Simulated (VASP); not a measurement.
Here is a VASP 6.6.1 calculation.

File INCAR:

```
SYSTEM = Sr4Hf3O10
ALGO = Normal ; DIPOL = 0.5 0.5 0.500
EDIFF = 1E-6 ; ENCUT = 520
GGA = PS ; GGA_COMPAT = .FALSE.
IDIPOL = 3 ; ISIF = 2
ISMEAR = 0 ; LASPH = .TRUE.
LCHARG = .TRUE. ; LDIPOL = .TRUE.
LELF = .TRUE. ; LREAL = .FALSE.
LVACPOTAV = .TRUE. ; LVHAR = .TRUE.
LWAVE = .FALSE. ; NBANDS = 79
NELM = 120 ; NELMDL = -8
PREC = Accurate ; SIGMA = 0.03
```

The input KPOINTS:

```
k-points
0
G
  6 6 1
  0 0 0
```

POSCAR

```
Sr4Hf3O10
1.0
    4.1063487249      0.0000000000      0.0000000000
    0.0000000000      4.1063487249      0.0000000000
    0.0000000000      0.0000000000     26.3190461747
Sr O Hf
4 10 3
Direct
    0.0000000000      0.0000000000      0.2767246010
    0.0000000000      0.0000000000      0.4239893362
    0.0000000000      0.0000000000      0.5760106566
    0.0000000000      0.0000000000      0.7232754077
    0.5000000000      0.5000000000      0.2654158473
    0.0000000000      0.5000000000      0.3440187526
    0.5000000000      0.0000000000      0.3440187526
    0.5000000000      0.5000000000      0.4219966546
    0.0000000000      0.5000000000      0.4999999897
    0.5000000000      0.0000000000      0.4999999897
    0.5000000000      0.5000000000      0.5780033449
    0.0000000000      0.5000000000      0.6559812510
    0.5000000000      0.0000000000      0.6559812510
    0.5000000000      0.5000000000      0.7345841582
    0.5000000000      0.5000000000      0.3419885401
    0.5000000000      0.5000000000      0.4999999955
    0.5000000000      0.5000000000      0.6580114712
```

Potentials or basis: VASP PAW PBE potentials, release 64 (Sr_sv, O, Hf_pv).

The run is started by

```sh
$ cat potpaw_PBE.64/Sr_sv/POTCAR potpaw_PBE.64/O/POTCAR potpaw_PBE.64/Hf_pv/POTCAR > POTCAR
$ mpirun -np 1 vasp_std > vasp.out
```

(1) What does it give for the band gap on the k mesh?

(2) Estimate the largest force.

Answers

(1) 3.51 eV (least direct gap 3.57 eV).

(2) 0.129 eV/Å.

Caveat: the PAW data sets were made with another functional, which shifts forces and pressure a little; spin-orbit coupling is left out, which moves the levels of the heavy elements.

Timing: the PBEsol single point behind this (17 atoms in its input) took 16 min (wall time) on one MPI rank of AMD EPYC 9755. The host was shared, so the time is rough.
